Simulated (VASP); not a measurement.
# Li in VASP: single point with PBE

Aim: the single point of Li with PBE.

Everything below comes from runs of VASP 6.6.1. Logs are shortened: lines on timing, memory, paths and dates and some standing lists are left out, and cuts for length are marked.

## Step 1: The cell of the first run

The cell holds a slab with vacuum, 6 atoms: a = 4.852 Å, b = 4.852 Å, c = 24.952 Å, α = 90.00°, β = 90.00°, γ = 120.00°.

## Step 2: Single point, PBE, collinear spin

Contents of INCAR:

```
  PREC = Accurate
  ENCUT = 800
  EDIFF = 1E-6
  ISMEAR = -1
  SIGMA = 0.08
  LREAL = False
  LASPH = True
  NELM = 300
  ALGO = Normal
  ISIF = 2
  LWAVE = False
  LCHARG = False
  ISPIN = 2
  MAGMOM = 1 -2 -1 -1 -1 0.5
  LORBIT = 11
  LDIPOL = True
  IDIPOL = 3
  DIPOL = 0.5 0.5 0.500
  GGA = PE
  NBANDS = 22
  GGA_COMPAT = False
  NELMDL = -8
  AMIX = 0.1
  BMIX = 1E-4
  AMIX_MAG = 0.4
  BMIX_MAG = 1E-4
  KPAR = 4
```

Contents of KPOINTS:

```
Automatic mesh
0
Gamma
  9 9 1
```

Contents of POSCAR:

```
Li
1.0
    4.8518899234      0.0000000000      0.0000000000
   -2.4259449617      4.2018599300      0.0000000000
    0.0000000000      0.0000000000     24.9519000000
Li
6
Direct
    0.1666666667      0.3333333333      0.4021079143
    0.5000000000      1.0000000000      0.4444423485
    0.8333333333      0.6666666667      0.4786499170
    0.1666666667      0.3333333333      0.5213500558
    0.5000000000      1.0000000000      0.5555576546
    0.8333333333      0.6666666667      0.5978921095
```

Potentials or basis: VASP PAW PBE potentials, release 64 (Li_sv).

On the command line:

```bash
cat potpaw_PBE.64/Li_sv/POTCAR > POTCAR
mpirun -np 4 vasp_std > vasp.out
```

OUTCAR:

```text
PREC = Accurate
   ENCUT = 800
   EDIFF = 1E-6
   ISMEAR = -1
   LREAL = False
   LASPH = True
   NELM = 300
   ISIF = 2
   ISPIN = 2
   LORBIT = 11
   GGA = PE
   NELMDL = -8
   AMIX = 0.1
   AMIX_MAG = 0.4

 ion  position               nearest neighbor table
   1  0.167  0.333  0.402-
   2  0.500  0.000  0.444-
   3  0.833  0.667  0.479-
   4  0.167  0.333  0.521-
   5  0.500  0.000  0.556-
   6  0.833  0.667  0.598-

  LATTYP: Found a hexagonal cell.
 ALAT       =     4.8518899234
 C/A-ratio  =     5.1427176614

  Lattice vectors:

 A1 = (   4.8518899234,   0.0000000000,   0.0000000000)
 A2 = (  -2.4259449617,   4.2018599300,   0.0000000000)
 A3 = (   0.0000000000,   0.0000000000,  24.9519000000)

Analysis of symmetry for initial positions (statically):
=====================================================================
 Subroutine PRICEL returns:
 Original cell was already a primitive cell.

 Routine SETGRP: Setting up the symmetry group for a
 hexagonal supercell.

 Subroutine GETGRP returns: Found 12 space group operations
 (whereof  4 operations were pure point group operations)
 out of a pool of 24 trial point group operations.

The static configuration has the point symmetry C_2h.
 The point group associated with its full space group is D_3d.

Analysis of symmetry for dynamics (positions and initial velocities):
=====================================================================
 Subroutine PRICEL returns:
 Original cell was already a primitive cell.

 Routine SETGRP: Setting up the symmetry group for a
 hexagonal supercell.

 Subroutine GETGRP returns: Found 12 space group operations
 (whereof  4 operations were pure point group operations)
 out of a pool of 24 trial point group operations.

The dynamic configuration has the point symmetry C_2h.
 The point group associated with its full space group is D_3d.

Analysis of structural, dynamic, and magnetic symmetry:
=====================================================================
 Subroutine PRICEL returns:
 Original cell was already a primitive cell.

 Routine SETGRP: Setting up the symmetry group for a
 hexagonal supercell.

 Subroutine GETGRP returns: Found  6 space group operations
 (whereof  2 operations were pure point group operations)
 out of a pool of 24 trial point group operations.

The overall configuration has the point symmetry C_1h.
 The point group associated with its full space group is C_3v.

 Subroutine INISYM returns: Found  6 space group operations
 (whereof  2 operations are pure point group operations),
 and found     1 'primitive' translations

----------------------------------------------------------------------------------------

                                     Primitive cell

  volume of cell :     508.6934

  direct lattice vectors                    reciprocal lattice vectors
     4.851889923  0.000000000  0.000000000     0.206105253  0.118994923  0.000000000
    -2.425944962  4.201859930  0.000000000     0.000000000  0.237989847  0.000000000
     0.000000000  0.000000000 24.951900000     0.000000000  0.000000000  0.040077108

  length of vectors
     4.851889923  4.851889923 24.951900000     0.237989847  0.237989847  0.040077108

  position of ions in fractional coordinates (direct lattice)
     0.166666667  0.333333333  0.402107914
     0.500000000  0.000000000  0.444442348
     0.833333333  0.666666667  0.478649917
     0.166666667  0.333333333  0.521350056
     0.500000000  0.000000000  0.555557655
     0.833333333  0.666666667  0.597892110

  ion indices of the primitive-cell ions
   primitive index   ion index
                 1           1
                 2           2
                 3           3
                 4           4
                 5           5
                 6           6

----------------------------------------------------------------------------------------

 KPOINTS: Automatic mesh

Automatic generation of k-mesh.
 Grid dimensions read from file:
 generate k-points for:    9    9    1

 Generating k-lattice:

  Cartesian coordinates                     Fractional coordinates (reciprocal lattice)
     0.022900584  0.013221658  0.000000000     0.111111111  0.000000000  0.000000000
     0.000000000  0.026443316  0.000000000     0.000000000  0.111111111  0.000000000
     0.000000000  0.000000000  0.040077108     0.000000000  0.000000000  1.000000000

  Length of vectors
     0.026443316  0.026443316  0.040077108

  Shift w.r.t. Gamma in fractional coordinates (k-lattice)
     0.000000000  0.000000000  0.000000000

 Subroutine IBZKPT returns following result:
 ===========================================

 Found     12 irreducible k-points:

 Following reciprocal coordinates:
            Coordinates               Weight
  0.000000  0.000000  0.000000      1.000000
  0.111111 -0.000000  0.000000      6.000000
  0.222222 -0.000000  0.000000      6.000000
  0.333333 -0.000000  0.000000      6.000000
  0.444444 -0.000000  0.000000      6.000000
  0.111111  0.111111  0.000000      6.000000
  0.222222  0.111111  0.000000     12.000000
  0.333333  0.111111  0.000000     12.000000
  0.444444  0.111111  0.000000      6.000000
  0.222222  0.222222  0.000000      6.000000
  0.333333  0.222222  0.000000     12.000000
  0.333333  0.333333  0.000000      2.000000
   k-points           NKPTS =     12   k-points in BZ     NKDIM =     12   number of bands    NBANDS=     22
   number of dos      NEDOS =    301   number of ions     NIONS =      6
   total plane-waves  NPLWV = 552960
   dimension x,y,z NGX =    48 NGY =   48 NGZ =  240
   dimension x,y,z NGXF=    96 NGYF=   96 NGZF=  480
   ions per type =               6
   NGX,Y,Z   is equivalent  to a cutoff of  16.45, 16.45, 15.99 a.u.
   NGXF,Y,Z  is equivalent  to a cutoff of  32.89, 32.89, 31.98 a.u.
 SYSTEM =  unknown system
   PREC   = accura    normal or accurate (medium, high low for compatibility)
   ISTART =      0    job   : 0-new  1-cont  2-samecut
   ICHARG =      2    charge: 1-file 2-atom 10-const
   ISPIN  =      2    spin polarized calculation?
   LNONCOLLINEAR =      F non collinear calculations
   LSORBIT =      F    spin-orbit coupling
   LASPH  =      T    aspherical Exc in radial PAW
   ENCUT  =  800.0 eV  58.80 Ry    7.67 a.u.  11.19 11.19 57.54*2*pi/ulx,y,z
   NELM   =    300;   NELMIN=  2; NELMDL= -8     # of ELM steps
   EDIFF  = 0.1E-05   stopping-criterion for ELM
   LREAL  =      F    real-space projection
   EDIFFG = 0.1E-04   stopping-criterion for IOM
   NSW    =      0    number of steps for IOM
   IBRION =     -1    ionic relax: 0-MD 1-quasi-New 2-CG
   NFREE  =      0    steps in history (QN), initial steepest desc. (CG)
   ISIF   =      2    stress and relaxation
   ISYM   =      2    0-nonsym 1-usesym 2-fastsym
   POTIM  = 0.5000    time-step for ionic-motion
   TEBEG  =    0.0;   TEEND  =   0.0 temperature during run
   PSTRESS=    0.0 pullay stress
   NELECT =      18.0000    total number of electrons
   NUPDOWN=      -1.0000    fix difference up-down
   EMIN   =  10.00;   EMAX   =-10.00  energy-range for DOS
   EFERMI =   0.00;   METHOD = LEGACY
   ISMEAR =    -1;   SIGMA  =   0.08  broadening in eV -4-tet -1-fermi 0-gaus
   EFERMI_NEDOS =   21; number of points for ismear=-14 and -15
   IALGO  =     38    algorithm
   IMIX   =      4    mixing-type and parameters
     AMIX     =   0.10;   BMIX     =  0.00
     AMIX_MAG =   0.40;   BMIX_MAG =  0.00
  volume/ion in A,a.u.               =      84.78       572.14
  Fermi-wavevector in a.u.,A,eV,Ry     =   0.537461  1.015654  3.930238  0.288864
  Thomas-Fermi vector in A             =   1.563246
   LORBIT       =     11    0 simple, 1 ext, 2 COOP (PROOUT), +10 PAW based schemes
   GGA     = PE    functional components
   LHFCALC =     F    Hartree Fock is set to
   AEXX    =    0.0000 exact exchange contribution
   IVDW    =     0    specifies the selected vdW correction
   LEPSILON=     F    determine dielectric tensor
   LRPA    =     F    only Hartree local field effects (RPA)
 spin polarized calculation
  energy-cutoff  :      800.00
  volume of cell :      508.69
 maximum number of plane-waves:     26251
 NGX is ok and might be reduce to    48

 dipolmoment           0.000000      0.000000      0.000083 electrons x Angstroem

 number of electron      18.0000011 magnetization      -0.0009132

 number of electron      18.0000011 magnetization       0.0005269

 dipolmoment           0.000000      0.000000     -0.000011 electrons x Angstroem

 Free energy of the ion-electron system (eV)
  ---------------------------------------------------
  ext. energy  EPLUGINS =         0.00000000
  ---------------------------------------------------
  free energy    TOTEN  =       -10.06051770 eV

  energy without entropy =       -9.99417137  energy(sigma->0) =      -10.02734454

 E-fermi :  -2.0091     XC(G=0):  -2.4470

 val. band max:       -2.0339444116   @ k =   0.1111   0.1111   0.0000
 cond. band min:      -1.9805525071   @ k =   0.4444   0.1111   0.0000
 fundamental gap:      0.0533919044
 Fermi energy:        -2.0090690846

 spin component 1

 k-point     1 :       0.0000    0.0000    0.0000
  band No.  band energies     occupation
      1     -49.5779      1.00000
      2     -49.5778      1.00000
      3     -48.8515      1.00000
      4     -48.8428      1.00000
      5     -48.4659      1.00000
      6     -48.4548      1.00000
[... 13 lines left out ...]
     20       2.3063      0.00000
     21       2.3945      0.00000

 k-point     2 :       0.1111   -0.0000    0.0000
  band No.  band energies     occupation
      1     -49.5779      1.00000
      2     -49.5778      1.00000
      3     -48.8514      1.00000
      4     -48.8427      1.00000
      5     -48.4656      1.00000
      6     -48.4551      1.00000
[... 232 lines left out ...]
 k-point    12 :       0.3333    0.3333    0.0000
  band No.  band energies     occupation
      1     -49.5778      1.00000
      2     -49.5778      1.00000
      3     -48.8513      1.00000
      4     -48.8427      1.00000
      5     -48.4605      1.00000
      6     -48.4604      1.00000
[... 13 lines left out ...]
     20       3.4296      0.00000
     21       3.4296      0.00000
 Fermi energy:        -2.0090690846

 spin component 2

 k-point     1 :       0.0000    0.0000    0.0000
  band No.  band energies     occupation
      1     -49.5778      1.00000
      2     -49.5778      1.00000
      3     -48.8516      1.00000
      4     -48.8429      1.00000
      5     -48.4660      1.00000
      6     -48.4548      1.00000
[... 13 lines left out ...]
     20       2.3067      0.00000
     21       2.3951      0.00000

 k-point     2 :       0.1111   -0.0000    0.0000
  band No.  band energies     occupation
      1     -49.5778      1.00000
      2     -49.5778      1.00000
      3     -48.8515      1.00000
      4     -48.8429      1.00000
      5     -48.4657      1.00000
      6     -48.4552      1.00000
[... 232 lines left out ...]
 k-point    12 :       0.3333    0.3333    0.0000
  band No.  band energies     occupation
      1     -49.5778      1.00000
      2     -49.5777      1.00000
      3     -48.8514      1.00000
      4     -48.8428      1.00000
      5     -48.4606      1.00000
      6     -48.4605      1.00000
[... 13 lines left out ...]
     20       3.4299      0.00000
     21       3.4300      0.00000
 [bands above 21 left out]

------------------------ aborting loop because EDIFF is reached ----------------------------------------

 vacuum level on the upper side and lower side of the slab       (xc-potential included)        -0.036        -0.037

  FORCE on cell =-STRESS in cart. coord.  units (eV):
  Direction    XX          YY          ZZ          XY          YZ          ZX
  --------------------------------------------------------------------------------------
  -------------------------------------------------------------------------------------
  Total       -0.6493986     -0.6493986     -0.0555062      0.0000000     -0.0000000      0.0000000
  in kB       -2.0453414     -2.0453414     -0.1748221      0.0000000     -0.0000000      0.0000000
  external PRESSURE =      -1.4218349 kB  Pullay stress =       0.0000000 kB

 VOLUME and BASIS-vectors are now :
 -----------------------------------------------------------------------------
  energy-cutoff  :      800.00
  volume of cell :      508.69
      direct lattice vectors                 reciprocal lattice vectors
     4.851889923  0.000000000  0.000000000     0.206105253  0.118994923  0.000000000
    -2.425944962  4.201859930  0.000000000     0.000000000  0.237989847  0.000000000
     0.000000000  0.000000000 24.951900000     0.000000000  0.000000000  0.040077108

 POSITION                                       TOTAL-FORCE (eV/Angst)
 -----------------------------------------------------------------------------------
      0.00000      1.40062     10.03336        -0.000000      0.000000      0.004009
      2.42594      0.00000     11.08968        -0.000000      0.000000     -0.001122
      2.42594      2.80124     11.94322         0.000000     -0.000000     -0.000095
      0.00000      1.40062     13.00867         0.000000      0.000000      0.000133
      2.42594      0.00000     13.86222        -0.000000     -0.000000      0.001133
      2.42594      2.80124     14.91854        -0.000000     -0.000000     -0.004058
 -----------------------------------------------------------------------------------
    total drift:                               -0.000000      0.000000      0.000089

  FREE ENERGIE OF THE ION-ELECTRON SYSTEM (eV)
  ---------------------------------------------------
  free  energy   TOTEN  =       -10.0605177021 eV

  energy  without entropy=       -9.9941713699  energy(sigma->0) =      -10.02734454

 vacuum level on the upper side and lower side of the slab         0.919         0.918

 total charge

# of ion       s       p       d       tot
------------------------------------------
    1        2.031   0.024   0.000   2.054
    2        2.037   0.038   0.000   2.075
    3        2.031   0.042   0.000   2.074
    4        2.031   0.042   0.000   2.074
    5        2.037   0.038   0.000   2.075
    6        2.031   0.024   0.000   2.054
--------------------------------------------------
tot         12.198   0.208   0.000  12.406

 magnetization (x)

# of ion       s       p       d       tot
------------------------------------------
    1        0.000   0.000   0.000   0.000
    2        0.000   0.000   0.000   0.000
    3        0.000   0.000   0.000   0.000
    4        0.000   0.000   0.000   0.000
    5        0.000  -0.000   0.000   0.000
    6        0.000   0.000   0.000   0.000
--------------------------------------------------
tot          0.000   0.000   0.000   0.000
```

It took 9.4 min on 4 MPI ranks of AMD EPYC 7R43 (Zen 3), shared host; peak memory 1.4 GiB.

Results:

- Free energy: -10.0605 eV
- Largest force: 0.004 eV/Å
- Band gap on the k mesh: zero (filled and empty bands overlap)
- Net moment: 0.00 μB per cell
- Valence electrons inside the program's atomic spheres: Li 2.05, 2.08, 2.07 (each value once)

Forces on the atoms (eV/Å):
```
Li   0.000  0.000  0.004
Li   0.000  0.000 -0.001
Li   0.000  0.000  0.000
Li   0.000  0.000  0.000
Li   0.000  0.000  0.001
Li   0.000  0.000 -0.004
```

The gap in the log of VASP goes by the Fermi energy; the results here count the filled bands.